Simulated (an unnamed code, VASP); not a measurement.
# Ga3SbN2 in VASP and in the unnamed code

```
Ga Sb N
1.0
     5.86503    0.00000    0.00000
    -2.93252    5.07927    0.00000
     0.00000    0.00000    5.64803
Ga Sb N
3 1 2
Direct
  0.50000 0.00000 0.50000
  0.00000 0.50000 0.50000
  0.50000 0.50000 0.50000
  0.00000 0.00000 0.00000
  0.00000 0.00000 0.39598
  0.00000 0.00000 0.60402
```

Alike in both runs: functional PBE; k mesh 6 × 6 × 8; occupations gaussian, width 0.1 eV; no spin polarisation.

The unnamed code relaxed the structure, and its values are those at the end. VASP's run is a single point on that final structure, the one shown.

|  | VASP | unnamed code |
| --- | --- | --- |
| version | VASP 6.6.1 | unnamed code |
| potentials or method | VASP PAW PBE potentials, release 64 (Ga_d, Sb_d_GW, N) | scalar-relativistic, plane waves, PAW |
| plane-wave cutoff (eV) | 700 | 420 |
| valence electrons in the cell | 64 | 64 |

VASP gave:

| Property | Result |
| --- | --- |
| gap on the k mesh at the Fermi level (eV) | none |
| pressure (GPa) | 0.2 |
| rms of the force components (eV/Å) | 0.193 |

Task: What did the unnamed code give for the same quantities?

Result: gap on the k mesh at the Fermi level (eV): none; pressure (GPa): 0.0; rms of the force components (eV/Å): 0.000.

A gap of «none» marks a metal or a gap that the smearing closes. One of these differences is far larger than is usual between the two programs; its cause wasn't traced. The functional is the same, so the differences come from potentials, cutoffs and numerics.

Neither program's run includes spin-orbit coupling. Noted on VASP's run: the standard files for N, O and F lose accuracy on very short bonds.

Run times:

- unnamed code: 184 s of wall time on 1 thread of an AMD EPYC (Zen 3), started by `dft run input.yaml --threads 1 --pin off --max-ram 2560MiB --backend cpu --events-out ev --progress --plain --runs-dir out`.

Each time is that of a single run on a shared host, so it is rough. The unnamed code's time covers its whole relaxation, of 6 steps. The unnamed code was a development build.
